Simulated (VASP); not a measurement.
Input of a VASP 6.6.1 run:

The input INCAR:

```
PREC = Accurate
ENCUT = 520
EDIFF = 1E-6
ISMEAR = -1
SIGMA = 0.05
LREAL = False
LASPH = True
NELM = 60
ALGO = Normal
ISIF = 2
LWAVE = False
LCHARG = False
GGA = PE
NBANDS = 56
```

KPOINTS

```
Automatic mesh
0
Gamma
  10 10 10
```

POSCAR

```
SiMo3
1.0
    4.7931148300      0.0000000000      0.0000000000
    0.0000000000      4.7931148300      0.0000000000
    0.0000000000      0.0000000000      4.7931148300
Si Mo
2 6
Direct
    0.0000000000      0.0000000000      0.0000000000
    0.5000000000      0.5000000000      0.5000000000
    0.2500000000      0.0000000000      0.5000000000
    0.5000000000      0.7500000000      0.0000000000
    0.7500000000      0.0000000000      0.5000000000
    0.5000000000      0.2500000000      0.0000000000
    0.0000000000      0.5000000000      0.7500000000
    0.0000000000      0.5000000000      0.2500000000
```

Potentials or basis: VASP PAW PBE potentials, release 64 (Si, Mo_sv).

The run is started by

```bash
$ cat potpaw_PBE.64/Si/POTCAR potpaw_PBE.64/Mo_sv/POTCAR > POTCAR
$ mpirun -np 1 vasp_std > vasp.out
```

Estimate the pressure.

20.9 GPa.

Predict the band gap on the k mesh.

zero (bands 46 and 47 overlap by 2.55 eV).

Caveat: the cell stands under pressure.

Time and hardware: the PBE single point behind this (8 atoms in its input) took 3.4 min of wall time on one MPI rank of AMD EPYC 7R13 (Zen 3). The host was shared, so the time is rough.
